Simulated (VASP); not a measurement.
# Pd (P6_3/mmc) in VASP: a series of runs

The runs below take Pd through vibrations by perturbation theory, elastic constants, with LDA, PBEsol.

All numbers are computed with VASP 6.6.1; they aren't measurements. Logs are shortened: lines on timing, memory, paths and dates and some standing lists are left out, and cuts for length are marked.

### 1 The cell of the first run

It takes space group P6_3/mmc (No. 194, hexagonal). The conventional cell has a = 2.784 Å, b = 2.784 Å, c = 4.629 Å, α = 90.00°, β = 90.00°, γ = 120.00°. Pd (site symmetry -6m2) has 12 Pd at 2.78 to 2.82 Å within 3.7 Å.

### 2 Vibrations by perturbation theory, LDA

Contents of INCAR:

```
  PREC = Accurate
  ENCUT = 520
  EDIFF = 1E-8
  ISMEAR = -1
  SIGMA = 0.05
  LREAL = False
  LASPH = True
  NELM = 80
  ALGO = Fast
  ISIF = 2
  LWAVE = False
  LCHARG = False
  IBRION = 8
  NSW = 1
```

Contents of KPOINTS:

```
regular mesh
0
Gamma
  8 8 5
```

Contents of POSCAR:

```
Pd
1.0
    2.7836650458      0.0000000000      0.0000000000
   -1.3918325229      2.4107246453      0.0000000000
    0.0000000000      0.0000000000      4.6288930000
Pd
2
Direct
    0.3333333333      0.6666666667      0.2500000000
    0.6666666667      0.3333333333      0.7500000000
```

Potentials or basis: VASP PAW LDA potentials, release 64 (Pd).

Run with:

```bash
$ cat potpaw_LDA.64/Pd/POTCAR > POTCAR
$ mpirun -np 1 vasp_std > vasp.out
```

OUTCAR:

```text
PREC = Accurate
   ENCUT = 520
   EDIFF = 1E-8
   ISMEAR = -1
   LREAL = False
   LASPH = True
   NELM = 80
   ISIF = 2
   IBRION = 8
   NSW = 1

 ion  position               nearest neighbor table
   1  0.333  0.667  0.250-   2 2.82   2 2.82   2 2.82   2 2.82   2 2.82   2 2.82
   2  0.667  0.333  0.750-   1 2.82   1 2.82   1 2.82   1 2.82   1 2.82   1 2.82

  LATTYP: Found a hexagonal cell.
 ALAT       =     2.7836650458
 C/A-ratio  =     1.6628771507

  Lattice vectors:

 A1 = (   2.7836650458,   0.0000000000,   0.0000000000)
 A2 = (  -1.3918325229,   2.4107246453,   0.0000000000)
 A3 = (   0.0000000000,   0.0000000000,   4.6288930000)

Analysis of symmetry for initial positions (statically):
=====================================================================
 Subroutine PRICEL returns:
 Original cell was already a primitive cell.

 Routine SETGRP: Setting up the symmetry group for a
 hexagonal supercell.

 Subroutine GETGRP returns: Found 24 space group operations
 (whereof 12 operations were pure point group operations)
 out of a pool of 24 trial point group operations.

The static configuration has the point symmetry D_3d.
 The point group associated with its full space group is D_6h.

Analysis of symmetry for dynamics (positions and initial velocities):
=====================================================================
 Subroutine PRICEL returns:
 Original cell was already a primitive cell.

 Routine SETGRP: Setting up the symmetry group for a
 hexagonal supercell.

 Subroutine GETGRP returns: Found 24 space group operations
 (whereof 12 operations were pure point group operations)
 out of a pool of 24 trial point group operations.

The dynamic configuration has the point symmetry D_3d.
 The point group associated with its full space group is D_6h.

 Subroutine INISYM returns: Found 24 space group operations
 (whereof 12 operations are pure point group operations),
 and found     1 'primitive' translations

----------------------------------------------------------------------------------------

                                     Primitive cell

  volume of cell :      31.0629

  direct lattice vectors                    reciprocal lattice vectors
     2.783665046  0.000000000  0.000000000     0.359238624  0.207406516  0.000000000
    -1.391832523  2.410724645  0.000000000     0.000000000  0.414813032  0.000000000
     0.000000000  0.000000000  4.628893000     0.000000000  0.000000000  0.216034374

  length of vectors
     2.783665046  2.783665046  4.628893000     0.414813032  0.414813032  0.216034374

  position of ions in fractional coordinates (direct lattice)
     0.333333333  0.666666667  0.250000000
     0.666666667  0.333333333  0.750000000

  ion indices of the primitive-cell ions
   primitive index   ion index
                 1           1
                 2           2

----------------------------------------------------------------------------------------

 KPOINTS: regular mesh

Automatic generation of k-mesh.
 Grid dimensions read from file:
 generate k-points for:    8    8    5

 Generating k-lattice:

  Cartesian coordinates                     Fractional coordinates (reciprocal lattice)
     0.044904828  0.025925815  0.000000000     0.125000000  0.000000000  0.000000000
     0.000000000  0.051851629  0.000000000     0.000000000  0.125000000  0.000000000
     0.000000000  0.000000000  0.043206875     0.000000000  0.000000000  0.200000000

  Length of vectors
     0.051851629  0.051851629  0.043206875

[... 89 lines left out ...]
 NGX is ok and might be reduce to    24
   NGX = 11   NGY = 11   NGZ = 17

--------------------------------------- Ionic step        1  -------------------------------------------

 number of electron      20.0000008 magnetization

 Free energy of the ion-electron system (eV)
  ---------------------------------------------------
  ext. energy  EPLUGINS =         0.00000000
  ---------------------------------------------------
  free energy    TOTEN  =       -12.78125888 eV

  energy without entropy =      -12.74332861  energy(sigma->0) =      -12.76229374

 E-fermi :   8.7690     XC(G=0): -13.2013

 val. band max:        8.7447383655   @ k =   0.5000   0.0000   0.0000
 cond. band min:       8.7754388253   @ k =   0.5000   0.0000   0.4000
 fundamental gap:      0.0307004599
 Fermi energy:         8.7690380691

 k-point     1 :       0.0000    0.0000    0.0000
  band No.  band energies     occupation
      1       1.8877      2.00000
      2       3.7590      2.00000
      3       6.0093      2.00000
      4       6.1843      2.00000
      5       6.1843      2.00000
      6       6.5138      2.00000
      7       6.5138      2.00000
      8       7.1893      2.00000
      9       7.1893      2.00000
     10       8.5362      1.98120
     11       8.5362      1.98120
     12       9.6505      0.00000
     13      15.3186      0.00000
     14      25.7689      0.00000
[... 377 lines left out ...]
      1       3.9578      2.00000
      2       4.2387      2.00000
      3       4.9365      2.00000
      4       5.1474      2.00000
      5       6.9808      2.00000
      6       7.3101      2.00000
      7       7.6489      2.00000
      8       8.1758      1.99999
      9       8.4481      1.99675
     10       8.5765      1.95836
     11       9.2074      0.00031
     12      11.0687      0.00000
     13      18.2794      0.00000
     14      19.4010      0.00000

 [... further k-points ...]
[... 5 lines left out ...]
  --------------------------------------------------------------------------------------
  -------------------------------------------------------------------------------------
  Total       -3.0727439     -3.0727439     -2.7701977      0.0000000     -0.0000000      0.0000000
  in kB     -158.4875779   -158.4875779   -142.8826913      0.0000000     -0.0000000      0.0000000
  external PRESSURE =    -153.2859490 kB  Pullay stress =       0.0000000 kB

 VOLUME and BASIS-vectors are now :
 -----------------------------------------------------------------------------
  energy-cutoff  :      520.00
  volume of cell :       31.06
      direct lattice vectors                 reciprocal lattice vectors
     2.783665046  0.000000000  0.000000000     0.359238624  0.207406516  0.000000000
    -1.391832523  2.410724645  0.000000000     0.000000000  0.414813032  0.000000000
     0.000000000  0.000000000  4.628893000     0.000000000  0.000000000  0.216034374

 POSITION                                       TOTAL-FORCE (eV/Angst)
 -----------------------------------------------------------------------------------
     -0.00000      1.60715      1.15722        -0.000000      0.000000      0.000000
      1.39183      0.80357      3.47167         0.000000     -0.000000      0.000000
 -----------------------------------------------------------------------------------
    total drift:                               -0.000000      0.000000     -0.000000

  FREE ENERGIE OF THE ION-ELECTRON SYSTEM (eV)
  ---------------------------------------------------
  free  energy   TOTEN  =       -12.7812588792 eV

  energy  without entropy=      -12.7433286064  energy(sigma->0) =      -12.76229374

[... ionic steps 2 to 3 ...]

--------------------------------------- Ionic step        4  -------------------------------------------

------------------------ aborting loop because EDIFF is reached ----------------------------------------

[... ionic steps 5 to 5 ...]

--------------------------------------- Ionic step        6  -------------------------------------------

 Free energy of the ion-electron system (eV)
  ---------------------------------------------------
  ---------------------------------------------------
  free energy    TOTEN  =        -0.27542499 eV

  energy without entropy =       -0.27542499

------------------------ aborting loop because EDIFF is reached ----------------------------------------

 INTERNAL STRAIN TENSOR  FOR ION    1  DIRECTION 3   (eV/Angst):
 -----------------------------------------------------------------------------
    -0.00131  0.00000  0.00000
     0.00000 -0.00131  0.00000
     0.00000 -0.00000  0.00774

 INTERNAL STRAIN TENSOR FOR ION    2 for displacements in x,y,z  (eV/Angst):
          X           Y           Z          XY          YZ          ZX
  --------------------------------------------------------------------------------
  x     0.00000     0.00000     0.00000     1.36908     0.00000     0.00000
  y     1.36908    -1.36908     0.00000     0.00000     0.00000     0.00000
  z    -0.00000     0.00000    -0.00000     0.00000     0.00000     0.00000

 SECOND DERIVATIVES (NOT SYMMETRIZED)
 ------------------------------------
               1X          1Y          1Z          2X          2Y          2Z
  1X    -0.842365    0.000000    0.000000    0.842365   -0.000000    0.000000
  1Y    -0.000000   -0.842365    0.000000    0.000000    0.842365    0.000000
  1Z    -0.000000   -0.000000   -6.960971    0.000000    0.000000    6.960971
  2X     0.842365   -0.000000    0.000000   -0.842365    0.000000    0.000000
  2Y     0.000000    0.842365    0.000000   -0.000000   -0.842365    0.000000
  2Z     0.000000    0.000000    6.960971   -0.000000   -0.000000   -6.960971

 Eigenvectors and eigenvalues of the dynamical matrix
 ----------------------------------------------------

   1 f  =    5.654432 THz    35.527846 2PiTHz  188.611559 cm-1    23.384842 meV
             X         Y         Z           dx          dy          dz
     -0.000000  1.607150  1.157223     0.000000   -0.000000    0.707107
      1.391833  0.803575  3.471670    -0.000000    0.000000   -0.707107
[... 16 lines left out ...]
   5 f  =    0.000000 THz     0.000000 2PiTHz    0.000000 cm-1     0.000000 meV
             X         Y         Z           dx          dy          dz
     -0.000000  1.607150  1.157223     0.707107    0.000000    0.000000
      1.391833  0.803575  3.471670     0.707107   -0.000000    0.000000

   6 f/i=    0.000000 THz     0.000000 2PiTHz    0.000002 cm-1     0.000000 meV
             X         Y         Z           dx          dy          dz
     -0.000000  1.607150  1.157223    -0.000000    0.106526   -0.699037
      1.391833  0.803575  3.471670     0.000000    0.106526   -0.699037

--------------------------------------------------------------------------------------------------------

 ELASTIC MODULI CONTR FROM IONIC RELAXATION (kBar)
 Direction    XX          YY          ZZ          XY          YZ          ZX
 --------------------------------------------------------------------------------
 XX        -114.7695    114.7695     -0.0000     -0.0000      0.0000      0.0000
 YY         114.7695   -114.7695      0.0000      0.0000      0.0000      0.0000
 ZZ          -0.0000      0.0000     -0.0000     -0.0000      0.0000      0.0000
 XY          -0.0000      0.0000     -0.0000   -114.7695      0.0000      0.0000
 YZ           0.0000      0.0000      0.0000      0.0000      0.0000      0.0000
 ZX           0.0000      0.0000      0.0000      0.0000      0.0000      0.0000
 --------------------------------------------------------------------------------
```

It took 36 s on 1 thread of Intel Xeon 6975P-C (Granite Rapids), shared host; peak memory 0.21 GiB.

Results:

| Item | Value |
| --- | --- |
| Highest phonon frequency at Γ | 189 cm⁻¹ |

Phonon frequencies in cm⁻¹ (negative: imaginary):
```tsv
q point	frequencies
(0.000, 0.000, 0.000)	0 0 0 66 66 189
```

Caveat: the cell wasn't relaxed at this level first, which shifts response properties.

### 3 Elastic constants, PBEsol

Contents of INCAR:

```
PREC = Accurate
ENCUT = 600
EDIFF = 1E-8
ISMEAR = -1
SIGMA = 0.05
LREAL = F
LASPH = T
NELM = 60
ALGO = Normal
ISIF = 3
LWAVE = F
LCHARG = F
GGA = PS
IBRION = 6
NFREE = 2
POTIM = 0.015
NSW = 1
```

KPOINTS is that of step 2.

POSCAR is that of step 2.

Potentials or basis: VASP PAW PBE potentials, release 64 (Pd).

Run with:

```bash
$ cat potpaw_PBE.64/Pd/POTCAR > POTCAR
$ mpirun -np 1 vasp_std > vasp.out
```

It used 630 s of CPU time on 1 thread of AMD EPYC 7R13 Processor (Zen 3) (shared host).

The run converged. Its results:

| Property | Result |
| --- | --- |
| Voigt bulk modulus | 142 GPa |
| Highest phonon frequency at Γ | 195 cm⁻¹ |

Phonon frequencies in cm⁻¹ (negative: imaginary):
| q point | frequencies |
| --- | --- |
| (0.000, 0.000, 0.000) | 0 0 0 68 68 195 |

Elastic tensor in Voigt notation (GPa, in the Cartesian axes of the cell as first typed):
```
193 127 104   0   0   0
127 193 104   0   0   0
104 104 215   0   0   0
  0   0   0  30   0   0
  0   0   0   0  30   0
  0   0   0   0   0  33
```

Clamped-ion elastic tensor (GPa):
```
207 113 104   0   0   0
113 207 104   0   0   0
104 104 215   0   0   0
  0   0   0  30   0   0
  0   0   0   0  30   0
  0   0   0   0   0  47
```

Pressure term: the pressures along x, y and z are −11.0, −11.0 and −9.6 GPa, from OUTCAR's first "in kB" line. That line isn't among those quoted here. By the convention of its IBRION = 6 tables, VASP leaves the pressure out of the nine constants of the upper-left block (C11, C12, …, C33). The slopes of stress against strain, which give the moduli and decide stability, include it. So each of those nine had the mean of the pressures along its two axes added, and the others, such as C44, are unchanged. For a stress that isn't hydrostatic this is approximate, and the constants may still be off by about 1.4 GPa. That makes C11 193 GPa in place of 204, and the Voigt bulk modulus 142 GPa in place of 152.

Caveat: the cell is under stress, which shifts elastic constants; the PAW data sets were made with another functional, which shifts forces and pressure a little.
